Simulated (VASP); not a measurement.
# Na4IN (P-43m) in VASP: single point with PBE

Aim: the single point of Na4IN with PBE.

Everything below comes from runs of VASP 6.6.1. Logs are shortened: lines on timing, memory, paths and dates and some standing lists are left out, and cuts for length are marked.

### Step 1. The cell of the first run

The structure is cubic, space group P-43m (No. 215). The conventional cell has a = 6.046 Å, b = 6.046 Å, c = 6.046 Å, α = 90.00°, β = 90.00°, γ = 90.00°. Na (site symmetry 3m) has 1 N at 2.19 Å within 2.9 Å. Within 4.0 Å of I (site symmetry -43m) lie 4 Na at 3.05 Å. N (site symmetry -43m) has 4 Na at 2.19 Å within 2.9 Å.

The cell was built from a structure type or drawn by symmetry, and may not be a known phase.

### Step 2. Single point, PBE

INCAR reads:

```
ALGO     = Normal         # electronic algorithm
EDIFF    = 1E-6           # SCF threshold, eV
ENCUT    = 600            # plane-wave cutoff, eV
GGA      = PE             # functional
GGA_COMPAT= F            
ISIF     = 2              # what is computed and relaxed
ISMEAR   = 0              # smearing method
LASPH    = T              # aspherical terms in the spheres
LCHARG   = F              # write CHGCAR
LREAL    = F              # projectors in reciprocal space
LWAVE    = F              # write WAVECAR
NBANDS   = 29             # bands
NELM     = 120            # most SCF steps
PREC     = Accurate       # precision mode
SIGMA    = 0.15           # smearing width, eV
```

KPOINTS reads:

```
k-points
0
Gamma
  3 3 3
```

POSCAR reads:

```
Na4IN
1.0
    6.0462534749      0.0000000000      0.0000000000
    0.0000000000      6.0462534749      0.0000000000
    0.0000000000      0.0000000000      6.0462534749
Na I N
4 1 1
Direct
    0.2087806360      0.2087806360      0.7912193640
    0.2087806360      0.7912193640      0.2087806360
    0.7912193640      0.2087806360      0.2087806360
    0.7912193640      0.7912193640      0.7912193640
    0.5000000000      0.5000000000      0.5000000000
    0.0000000000      0.0000000000      0.0000000000
```

Potentials or basis: VASP PAW PBE potentials, release 64 (Na_pv, I, N).

The run is started by

```bash
cat potpaw_PBE.64/Na_pv/POTCAR potpaw_PBE.64/I/POTCAR potpaw_PBE.64/N/POTCAR > POTCAR
mpirun -np 1 vasp_std > vasp.out
```

OUTCAR:

```text
EDIFF = 1E-6
   ENCUT = 600
   GGA = PE
   ISIF = 2
   ISMEAR = 0
   LASPH = T
   LREAL = F
   NELM = 120
   PREC = Accurate

 ion  position               nearest neighbor table
   1  0.209  0.209  0.791-   6 2.19   5 3.05
   2  0.209  0.791  0.209-   6 2.19   5 3.05
   3  0.791  0.209  0.209-   6 2.19   5 3.05
   4  0.791  0.791  0.791-   6 2.19   5 3.05
   5  0.500  0.500  0.500-   1 3.05   2 3.05   3 3.05   4 3.05
   6  0.000  0.000  0.000-   1 2.19   2 2.19   3 2.19   4 2.19

  LATTYP: Found a simple cubic cell.
 ALAT       =     6.0462534749

  Lattice vectors:

 A1 = (   6.0462534749,   0.0000000000,   0.0000000000)
 A2 = (   0.0000000000,   6.0462534749,   0.0000000000)
 A3 = (   0.0000000000,   0.0000000000,   6.0462534749)

Analysis of symmetry for initial positions (statically):
=====================================================================
 Subroutine PRICEL returns:
 Original cell was already a primitive cell.

 Routine SETGRP: Setting up the symmetry group for a
 simple cubic supercell.

 Subroutine GETGRP returns: Found 24 space group operations
 (whereof 24 operations were pure point group operations)
 out of a pool of 48 trial point group operations.

The static configuration has the point symmetry T_d .

Analysis of symmetry for dynamics (positions and initial velocities):
=====================================================================
 Subroutine PRICEL returns:
 Original cell was already a primitive cell.

 Routine SETGRP: Setting up the symmetry group for a
 simple cubic supercell.

 Subroutine GETGRP returns: Found 24 space group operations
 (whereof 24 operations were pure point group operations)
 out of a pool of 48 trial point group operations.

The dynamic configuration has the point symmetry T_d .

 Subroutine INISYM returns: Found 24 space group operations
 (whereof 24 operations are pure point group operations),
 and found     1 'primitive' translations

----------------------------------------------------------------------------------------

                                     Primitive cell

  volume of cell :     221.0340

  direct lattice vectors                    reciprocal lattice vectors
     6.046253475  0.000000000  0.000000000     0.165391677  0.000000000  0.000000000
     0.000000000  6.046253475  0.000000000     0.000000000  0.165391677  0.000000000
     0.000000000  0.000000000  6.046253475     0.000000000  0.000000000  0.165391677

  length of vectors
     6.046253475  6.046253475  6.046253475     0.165391677  0.165391677  0.165391677

  position of ions in fractional coordinates (direct lattice)
     0.208780636  0.208780636  0.791219364
     0.208780636  0.791219364  0.208780636
     0.791219364  0.208780636  0.208780636
     0.791219364  0.791219364  0.791219364
     0.500000000  0.500000000  0.500000000
     0.000000000  0.000000000  0.000000000

  ion indices of the primitive-cell ions
   primitive index   ion index
                 1           1
                 2           2
                 3           3
                 4           4
                 5           5
                 6           6

----------------------------------------------------------------------------------------

 KPOINTS: k-points

Automatic generation of k-mesh.
 Grid dimensions read from file:
 generate k-points for:    3    3    3

 Generating k-lattice:

  Cartesian coordinates                     Fractional coordinates (reciprocal lattice)
     0.055130559  0.000000000  0.000000000     0.333333333  0.000000000  0.000000000
     0.000000000  0.055130559  0.000000000     0.000000000  0.333333333  0.000000000
     0.000000000  0.000000000  0.055130559     0.000000000  0.000000000  0.333333333

  Length of vectors
     0.055130559  0.055130559  0.055130559

  Shift w.r.t. Gamma in fractional coordinates (k-lattice)
     0.000000000  0.000000000  0.000000000

 Subroutine IBZKPT returns following result:
 ===========================================

 Found      4 irreducible k-points:

 Following reciprocal coordinates:
            Coordinates               Weight
  0.000000  0.000000  0.000000      1.000000
  0.333333  0.000000  0.000000      6.000000
  0.333333  0.333333  0.000000     12.000000
  0.333333  0.333333  0.333333      8.000000
   k-points           NKPTS =      4   k-points in BZ     NKDIM =      4   number of bands    NBANDS=     29
   number of dos      NEDOS =    301   number of ions     NIONS =      6
   total plane-waves  NPLWV = 110592
   dimension x,y,z NGX =    48 NGY =   48 NGZ =   48
   dimension x,y,z NGXF=    96 NGYF=   96 NGZF=   96
   ions per type =               4   1   1
   NGX,Y,Z   is equivalent  to a cutoff of  13.20, 13.20, 13.20 a.u.
   NGXF,Y,Z  is equivalent  to a cutoff of  26.40, 26.40, 26.40 a.u.
 SYSTEM =  unknown system
   PREC   = accura    normal or accurate (medium, high low for compatibility)
   ISTART =      0    job   : 0-new  1-cont  2-samecut
   ICHARG =      2    charge: 1-file 2-atom 10-const
   ISPIN  =      1    spin polarized calculation?
   LNONCOLLINEAR =      F non collinear calculations
   LSORBIT =      F    spin-orbit coupling
   LASPH  =      T    aspherical Exc in radial PAW
   ENCUT  =  600.0 eV  44.10 Ry    6.64 a.u.  12.08 12.08 12.08*2*pi/ulx,y,z
   NELM   =    120;   NELMIN=  2; NELMDL= -5     # of ELM steps
   EDIFF  = 0.1E-05   stopping-criterion for ELM
   LREAL  =      F    real-space projection
   EDIFFG = 0.1E-04   stopping-criterion for IOM
   NSW    =      0    number of steps for IOM
   IBRION =     -1    ionic relax: 0-MD 1-quasi-New 2-CG
   NFREE  =      0    steps in history (QN), initial steepest desc. (CG)
   ISIF   =      2    stress and relaxation
   ISYM   =      2    0-nonsym 1-usesym 2-fastsym
   POTIM  = 0.5000    time-step for ionic-motion
   TEBEG  =    0.0;   TEEND  =   0.0 temperature during run
   PSTRESS=    0.0 pullay stress
   NELECT =      40.0000    total number of electrons
   NUPDOWN=      -1.0000    fix difference up-down
   EMIN   =  10.00;   EMAX   =-10.00  energy-range for DOS
   EFERMI =   0.00;   METHOD = LEGACY
   ISMEAR =     0;   SIGMA  =   0.15  broadening in eV -4-tet -1-fermi 0-gaus
   EFERMI_NEDOS =   21; number of points for ismear=-14 and -15
   IALGO  =     38    algorithm
   IMIX   =      4    mixing-type and parameters
     AMIX     =   0.40;   BMIX     =  1.00
     AMIX_MAG =   1.60;   BMIX_MAG =  1.00
  volume/ion in A,a.u.               =      36.84       248.60
  Fermi-wavevector in a.u.,A,eV,Ry     =   0.925995  1.749876 11.666534  0.857466
  Thomas-Fermi vector in A             =   2.051909
   LORBIT       =      0    0 simple, 1 ext, 2 COOP (PROOUT), +10 PAW based schemes
   GGA     = PE    functional components
   LHFCALC =     F    Hartree Fock is set to
   AEXX    =    0.0000 exact exchange contribution
   IVDW    =     0    specifies the selected vdW correction
   LEPSILON=     F    determine dielectric tensor
   LRPA    =     F    only Hartree local field effects (RPA)
 non-spin polarized calculation
 Gauss-broadening in eV      SIGMA  =   0.15
  energy-cutoff  :      600.00
  volume of cell :      221.03
 maximum number of plane-waves:      7389
   NGX = 25   NGY = 25   NGZ = 25

 number of electron      39.9999927 magnetization

 Free energy of the ion-electron system (eV)
  ---------------------------------------------------
  ext. energy  EPLUGINS =         0.00000000
  ---------------------------------------------------
  free energy    TOTEN  =       -15.45757340 eV

  energy without entropy =      -15.44046316  energy(sigma->0) =      -15.44901828

 E-fermi :   0.5008     XC(G=0):  -6.2646

 val. band max:        0.3204303052   @ k =   0.3333   0.3333   0.0000
 cond. band min:       1.2117355400   @ k =   0.3333   0.0000   0.0000
 fundamental gap:      0.8913052348
 Fermi energy:         0.5007625779

 k-point     1 :       0.0000    0.0000    0.0000
  band No.  band energies     occupation
      1     -23.4603      2.00000
      2     -23.4603      2.00000
      3     -23.4550      2.00000
      4     -23.4550      2.00000
      5     -23.4550      2.00000
      6     -23.4503      2.00000
[... 21 lines left out ...]
     28       5.8905      0.00000
     29       5.8906      0.00000

 k-point     2 :       0.3333    0.0000    0.0000
  band No.  band energies     occupation
      1     -23.4597      2.00000
      2     -23.4590      2.00000
      3     -23.4563      2.00000
      4     -23.4558      2.00000
      5     -23.4558      2.00000
      6     -23.4509      2.00000
[... 21 lines left out ...]
     28       5.6800      0.00000
     29       5.6800      0.00000

 k-point     3 :       0.3333    0.3333    0.0000
  band No.  band energies     occupation
      1     -23.4590      2.00000
      2     -23.4590      2.00000
      3     -23.4574      2.00000
      4     -23.4567      2.00000
      5     -23.4556      2.00000
      6     -23.4500      2.00000
[... 21 lines left out ...]
     28       5.4300      0.00000
     29       6.6225      0.00000

 k-point     4 :       0.3333    0.3333    0.3333
  band No.  band energies     occupation
      1     -23.4596      2.00000
      2     -23.4596      2.00000
      3     -23.4589      2.00000
      4     -23.4555      2.00000
      5     -23.4555      2.00000
      6     -23.4491      2.00000
[... 21 lines left out ...]
     28       6.6066      0.00000
     29       6.6726      0.00000

------------------------ aborting loop because EDIFF is reached ----------------------------------------

  FORCE on cell =-STRESS in cart. coord.  units (eV):
  Direction    XX          YY          ZZ          XY          YZ          ZX
  --------------------------------------------------------------------------------------
  -------------------------------------------------------------------------------------
  Total        0.7196688      0.7196688      0.7196688      0.0000000      0.0000000     -0.0000000
  in kB        5.2165600      5.2165600      5.2165600      0.0000000      0.0000000     -0.0000000
  external PRESSURE =       5.2165600 kB  Pullay stress =       0.0000000 kB

 VOLUME and BASIS-vectors are now :
 -----------------------------------------------------------------------------
  energy-cutoff  :      600.00
  volume of cell :      221.03
      direct lattice vectors                 reciprocal lattice vectors
     6.046253475  0.000000000  0.000000000     0.165391677  0.000000000  0.000000000
     0.000000000  6.046253475  0.000000000     0.000000000  0.165391677  0.000000000
     0.000000000  0.000000000  6.046253475     0.000000000  0.000000000  0.165391677

 POSITION                                       TOTAL-FORCE (eV/Angst)
 -----------------------------------------------------------------------------------
      1.26234      1.26234      4.78391         0.043937      0.043937     -0.043937
      1.26234      4.78391      1.26234         0.043937     -0.043937      0.043937
      4.78391      1.26234      1.26234        -0.043937      0.043937      0.043937
      4.78391      4.78391      4.78391        -0.043937     -0.043937     -0.043937
      3.02313      3.02313      3.02313        -0.000000      0.000000      0.000000
      0.00000      0.00000      0.00000        -0.000000      0.000000     -0.000000
 -----------------------------------------------------------------------------------
    total drift:                               -0.000000     -0.000000     -0.000000

  FREE ENERGIE OF THE ION-ELECTRON SYSTEM (eV)
  ---------------------------------------------------
  free  energy   TOTEN  =       -15.4575733960 eV

  energy  without entropy=      -15.4404631550  energy(sigma->0) =      -15.44901828
```

Wall time 22 s (1 thread of Intel Xeon 6975P-C (Granite Rapids), shared host); peak memory 0.32 GiB.

What came out:

| Quantity | Value |
| --- | --- |
| Free energy | -15.4576 eV |
| Pressure | 0.5 GPa |
| Largest force | 0.076 eV/Å |
| Band gap on the k mesh | zero (filled and empty bands overlap) |

Forces on the atoms (eV/Å):
```
Na   0.044  0.044 -0.044
Na   0.044 -0.044  0.044
Na  -0.044  0.044  0.044
Na  -0.044 -0.044 -0.044
I    0.000  0.000  0.000
N    0.000  0.000  0.000
```

Caveat: spin-orbit coupling is left out, which moves the levels of the heavy elements.
